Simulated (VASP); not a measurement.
# Ge in VASP: single point with LDA

Aim: the single point of Ge with LDA.

Everything below comes from runs of VASP 6.6.1. Logs are shortened: lines on timing, memory, paths and dates and some standing lists are left out, and cuts for length are marked.

## Step 1: The cell of the first run

The cell holds a slab with vacuum, 8 atoms: a = 3.975 Å, b = 3.975 Å, c = 25.548 Å, α = 90.00°, β = 90.00°, γ = 120.00°.

## Step 2: Single point, LDA

File INCAR:

```
  ALGO = Normal
  DIPOL = 0.5 0.5 0.500
  EDIFF = 1E-6
  ENCUT = 410
  GGA = CA
  GGA_COMPAT = False
  IDIPOL = 3
  ISIF = 2
  ISMEAR = 0
  LASPH = True
  LCHARG = True
  LDIPOL = True
  LELF = True
  LREAL = False
  LVACPOTAV = True
  LVHAR = True
  LWAVE = False
  NBANDS = 66
  NELM = 120
  NELMDL = -8
  PREC = Accurate
  SIGMA = 0.1
```

File KPOINTS:

```
k-points
0
Gamma
  9 9 1
```

File POSCAR:

```
Ge
1.0
    3.9749643228      0.0000000000      0.0000000000
   -1.9874821614      3.4424200827      0.0000000000
    0.0000000000      0.0000000000     25.5480205315
Ge
8
Direct
    0.0000000000      0.0000000000      0.2927127843
    0.6666666667      0.3333333333      0.3226715902
    0.6666666667      0.3333333333      0.4201682695
    0.3333333333      0.6666666667      0.4518046259
    0.3333333333      0.6666666667      0.5481953731
    0.0000000000      0.0000000000      0.5798317300
    0.0000000000      0.0000000000      0.6773284084
    0.6666666667      0.3333333333      0.7072872186
```

Potentials or basis: VASP PAW LDA potentials, release 64 (Ge_d).

Command:

```console
> cat potpaw_LDA.64/Ge_d/POTCAR > POTCAR
> mpirun -np 1 vasp_std > vasp.out
```

OUTCAR:

```text
EDIFF = 1E-6
   ENCUT = 410
   GGA = CA
   ISIF = 2
   ISMEAR = 0
   LASPH = True
   LREAL = False
   NELM = 120
   NELMDL = -8
   PREC = Accurate

 ion  position               nearest neighbor table
   1  0.000  0.000  0.293-   2 2.42   2 2.42   2 2.42
   2  0.667  0.333  0.323-   1 2.42   1 2.42   1 2.42   3 2.49
   3  0.667  0.333  0.420-   4 2.43   4 2.43   4 2.43   2 2.49
   4  0.333  0.667  0.452-   3 2.43   3 2.43   3 2.43   5 2.46
   5  0.333  0.667  0.548-   6 2.43   6 2.43   6 2.43   4 2.46
   6  0.000  0.000  0.580-   5 2.43   5 2.43   5 2.43   7 2.49
   7  0.000  0.000  0.677-   8 2.42   8 2.42   8 2.42   6 2.49
   8  0.667  0.333  0.707-   7 2.42   7 2.42   7 2.42

  LATTYP: Found a hexagonal cell.
 ALAT       =     3.9749643228
 C/A-ratio  =     6.4272326634

  Lattice vectors:

 A1 = (   3.9749643228,   0.0000000000,   0.0000000000)
 A2 = (  -1.9874821614,   3.4424200827,   0.0000000000)
 A3 = (   0.0000000000,   0.0000000000,  25.5480205315)

Analysis of symmetry for initial positions (statically):
=====================================================================
 Subroutine PRICEL returns:
 Original cell was already a primitive cell.

 Routine SETGRP: Setting up the symmetry group for a
 hexagonal supercell.

 Subroutine GETGRP returns: Found 12 space group operations
 (whereof  6 operations were pure point group operations)
 out of a pool of 24 trial point group operations.

The static configuration has the point symmetry C_3v.
 The point group associated with its full space group is D_3d.

Analysis of symmetry for dynamics (positions and initial velocities):
=====================================================================
 Subroutine PRICEL returns:
 Original cell was already a primitive cell.

 Routine SETGRP: Setting up the symmetry group for a
 hexagonal supercell.

 Subroutine GETGRP returns: Found 12 space group operations
 (whereof  6 operations were pure point group operations)
 out of a pool of 24 trial point group operations.

The dynamic configuration has the point symmetry C_3v.
 The point group associated with its full space group is D_3d.

 Subroutine INISYM returns: Found 12 space group operations
 (whereof  6 operations are pure point group operations),
 and found     1 'primitive' translations

----------------------------------------------------------------------------------------

                                     Primitive cell

  volume of cell :     349.5863

  direct lattice vectors                    reciprocal lattice vectors
     3.974964323  0.000000000  0.000000000     0.251574585  0.145246654  0.000000000
    -1.987482161  3.442420083  0.000000000     0.000000000  0.290493309  0.000000000
     0.000000000  0.000000000 25.548020532     0.000000000  0.000000000  0.039141976

  length of vectors
     3.974964323  3.974964323 25.548020532     0.290493309  0.290493309  0.039141976

  position of ions in fractional coordinates (direct lattice)
     0.000000000  0.000000000  0.292712784
     0.666666667  0.333333333  0.322671590
     0.666666667  0.333333333  0.420168270
     0.333333333  0.666666667  0.451804626
     0.333333333  0.666666667  0.548195373
     0.000000000  0.000000000  0.579831730
     0.000000000  0.000000000  0.677328408
     0.666666667  0.333333333  0.707287219

  ion indices of the primitive-cell ions
   primitive index   ion index
                 1           1
                 2           2
                 3           3
                 4           4
                 5           5
                 6           6
                 7           7
                 8           8

----------------------------------------------------------------------------------------

 KPOINTS: k-points

Automatic generation of k-mesh.
 Grid dimensions read from file:
 generate k-points for:    9    9    1

 Generating k-lattice:

  Cartesian coordinates                     Fractional coordinates (reciprocal lattice)
     0.027952732  0.016138517  0.000000000     0.111111111 -0.000000000  0.000000000
     0.000000000  0.032277034  0.000000000     0.000000000  0.111111111  0.000000000
     0.000000000  0.000000000  0.039141976     0.000000000  0.000000000  1.000000000

  Length of vectors
     0.032277034  0.032277034  0.039141976

  Shift w.r.t. Gamma in fractional coordinates (k-lattice)
     0.000000000  0.000000000  0.000000000

 Subroutine IBZKPT returns following result:
 ===========================================

 Found     12 irreducible k-points:

 Following reciprocal coordinates:
            Coordinates               Weight
  0.000000  0.000000  0.000000      1.000000
  0.111111  0.000000  0.000000      6.000000
  0.222222  0.000000  0.000000      6.000000
  0.333333  0.000000  0.000000      6.000000
  0.444444  0.000000  0.000000      6.000000
  0.111111  0.111111  0.000000      6.000000
  0.222222  0.111111  0.000000     12.000000
  0.333333  0.111111  0.000000     12.000000
  0.444444  0.111111  0.000000      6.000000
  0.222222  0.222222  0.000000      6.000000
  0.333333  0.222222  0.000000     12.000000
  0.333333  0.333333  0.000000      2.000000
   k-points           NKPTS =     12   k-points in BZ     NKDIM =     12   number of bands    NBANDS=     66
   number of dos      NEDOS =    301   number of ions     NIONS =      8
   total plane-waves  NPLWV = 141120
   dimension x,y,z NGX =    28 NGY =   28 NGZ =  180
   dimension x,y,z NGXF=    56 NGYF=   56 NGZF=  360
   ions per type =               8
   NGX,Y,Z   is equivalent  to a cutoff of  11.71, 11.71, 11.71 a.u.
   NGXF,Y,Z  is equivalent  to a cutoff of  23.42, 23.42, 23.43 a.u.
 SYSTEM =  unknown system
   PREC   = accura    normal or accurate (medium, high low for compatibility)
   ISTART =      0    job   : 0-new  1-cont  2-samecut
   ICHARG =      2    charge: 1-file 2-atom 10-const
   ISPIN  =      1    spin polarized calculation?
   LNONCOLLINEAR =      F non collinear calculations
   LSORBIT =      F    spin-orbit coupling
   LASPH  =      T    aspherical Exc in radial PAW
   ENCUT  =  410.0 eV  30.13 Ry    5.49 a.u.   6.56  6.56 42.18*2*pi/ulx,y,z
   NELM   =    120;   NELMIN=  2; NELMDL= -8     # of ELM steps
   EDIFF  = 0.1E-05   stopping-criterion for ELM
   LREAL  =      F    real-space projection
   EDIFFG = 0.1E-04   stopping-criterion for IOM
   NSW    =      0    number of steps for IOM
   IBRION =     -1    ionic relax: 0-MD 1-quasi-New 2-CG
   NFREE  =      0    steps in history (QN), initial steepest desc. (CG)
   ISIF   =      2    stress and relaxation
   ISYM   =      2    0-nonsym 1-usesym 2-fastsym
   POTIM  = 0.5000    time-step for ionic-motion
   TEBEG  =    0.0;   TEEND  =   0.0 temperature during run
   PSTRESS=    0.0 pullay stress
   NELECT =     112.0000    total number of electrons
   NUPDOWN=      -1.0000    fix difference up-down
   EMIN   =  10.00;   EMAX   =-10.00  energy-range for DOS
   EFERMI =   0.00;   METHOD = LEGACY
   ISMEAR =     0;   SIGMA  =   0.10  broadening in eV -4-tet -1-fermi 0-gaus
   EFERMI_NEDOS =   21; number of points for ismear=-14 and -15
   IALGO  =     38    algorithm
   IMIX   =      4    mixing-type and parameters
     AMIX     =   0.40;   BMIX     =  1.00
     AMIX_MAG =   1.60;   BMIX_MAG =  1.00
  volume/ion in A,a.u.               =      43.70       294.89
  Fermi-wavevector in a.u.,A,eV,Ry     =   1.120201  2.116873 17.073282  1.254851
  Thomas-Fermi vector in A             =   2.256846
   LORBIT       =      0    0 simple, 1 ext, 2 COOP (PROOUT), +10 PAW based schemes
   GGA     = CA    functional components
   LHFCALC =     F    Hartree Fock is set to
   AEXX    =    0.0000 exact exchange contribution
   IVDW    =     0    specifies the selected vdW correction
   LEPSILON=     F    determine dielectric tensor
   LRPA    =     F    only Hartree local field effects (RPA)
 non-spin polarized calculation
 Gauss-broadening in eV      SIGMA  =   0.10
  energy-cutoff  :      410.00
  volume of cell :      349.59
 maximum number of plane-waves:      6685
 NGX is ok and might be reduce to    28

 dipolmoment           0.000000      0.000000     -0.000000 electrons x Angstroem

 number of electron     112.0000014 magnetization

 dipolmoment           0.000000      0.000000      0.000012 electrons x Angstroem

 Free energy of the ion-electron system (eV)
  ---------------------------------------------------
  ext. energy  EPLUGINS =         0.00000000
  ---------------------------------------------------
  free energy    TOTEN  =       -39.32573889 eV

  energy without entropy =      -39.28871932  energy(sigma->0) =      -39.30722911

 E-fermi :  -0.1038     XC(G=0):  -5.8806

 val. band max:       -0.1325057127   @ k =   0.1111   0.1111   0.0000
 cond. band min:      -0.0933791458   @ k =   0.3333   0.2222   0.0000
 fundamental gap:      0.0391265668
 Fermi energy:        -0.1037729968

 k-point     1 :       0.0000    0.0000    0.0000
  band No.  band energies     occupation
      1     -24.8506      2.00000
      2     -24.8506      2.00000
      3     -24.8394      2.00000
      4     -24.8394      2.00000
      5     -24.8209      2.00000
      6     -24.7828      2.00000
[... 58 lines left out ...]
     65       3.7172      0.00000
     66       3.9019      0.00000

 k-point     2 :       0.1111    0.0000    0.0000
  band No.  band energies     occupation
      1     -24.8585      2.00000
      2     -24.8535      2.00000
      3     -24.8422      2.00000
      4     -24.8412      2.00000
      5     -24.8221      2.00000
      6     -24.7810      2.00000
[... 58 lines left out ...]
     65       3.7806      0.00000
     66       3.9877      0.00000

 k-point     3 :       0.2222    0.0000    0.0000
  band No.  band energies     occupation
      1     -24.8688      2.00000
      2     -24.8581      2.00000
      3     -24.8478      2.00000
      4     -24.8426      2.00000
      5     -24.8286      2.00000
      6     -24.7847      2.00000
[... 610 lines left out ...]
     65       4.8110      0.00000
     66       4.8519      0.00000

 k-point    12 :       0.3333    0.3333    0.0000
  band No.  band energies     occupation
      1     -24.8771      2.00000
      2     -24.8770      2.00000
      3     -24.8729      2.00000
      4     -24.8363      2.00000
      5     -24.8362      2.00000
      6     -24.7772      2.00000
[... 58 lines left out ...]
     65       6.0964      0.00000
     66       6.1193      0.00000

------------------------ aborting loop because EDIFF is reached ----------------------------------------

  FORCE on cell =-STRESS in cart. coord.  units (eV):
  Direction    XX          YY          ZZ          XY          YZ          ZX
  --------------------------------------------------------------------------------------
  -------------------------------------------------------------------------------------
  Total       -0.2340304     -0.2340304     -0.3311047     -0.0000000     -0.0000000     -0.0000000
  in kB       -1.0725769     -1.0725769     -1.5174751     -0.0000000     -0.0000000     -0.0000000
  external PRESSURE =      -1.2208763 kB  Pullay stress =       0.0000000 kB

 VOLUME and BASIS-vectors are now :
 -----------------------------------------------------------------------------
  energy-cutoff  :      410.00
  volume of cell :      349.59
      direct lattice vectors                 reciprocal lattice vectors
     3.974964323  0.000000000  0.000000000     0.251574585  0.145246654  0.000000000
    -1.987482161  3.442420083  0.000000000     0.000000000  0.290493309  0.000000000
     0.000000000  0.000000000 25.548020532     0.000000000  0.000000000  0.039141976

 POSITION                                       TOTAL-FORCE (eV/Angst)
 -----------------------------------------------------------------------------------
      0.00000      0.00000      7.47823         0.000000      0.000000     -0.012100
      1.98748      1.14747      8.24362        -0.000000      0.000000     -0.000355
      1.98748      1.14747     10.73447        -0.000000      0.000000     -0.001172
     -0.00000      2.29495     11.54271        -0.000000      0.000000      0.003187
     -0.00000      2.29495     14.00531         0.000000      0.000000     -0.003187
      0.00000      0.00000     14.81355         0.000000      0.000000      0.001172
      0.00000      0.00000     17.30440         0.000000     -0.000000      0.000355
      1.98748      1.14747     18.06979         0.000000     -0.000000      0.012100
 -----------------------------------------------------------------------------------
    total drift:                               -0.000000      0.000001      0.001588

  FREE ENERGIE OF THE ION-ELECTRON SYSTEM (eV)
  ---------------------------------------------------
  free  energy   TOTEN  =       -39.3257388919 eV

  energy  without entropy=      -39.2887193189  energy(sigma->0) =      -39.30722911

 vacuum level on the upper side and lower side of the slab         4.813         4.813
```

Wall time 5.6 min (1 thread of Intel Xeon 8481C, shared host); peak memory 0.35 GiB.

What came out:

- Free energy: -39.3257 eV
- Largest force: 0.012 eV/Å
- Band gap on the k mesh: zero (bands 56 and 57 overlap by 0.26 eV)

Forces on the atoms (eV/Å):
```
Ge   0.000  0.000 -0.012
Ge   0.000  0.000  0.000
Ge   0.000  0.000 -0.001
Ge   0.000  0.000  0.003
Ge   0.000  0.000 -0.003
Ge   0.000  0.000  0.001
Ge   0.000  0.000  0.000
Ge   0.000  0.000  0.012
```

The gap in the log of VASP goes by the Fermi energy; the results here count the filled bands.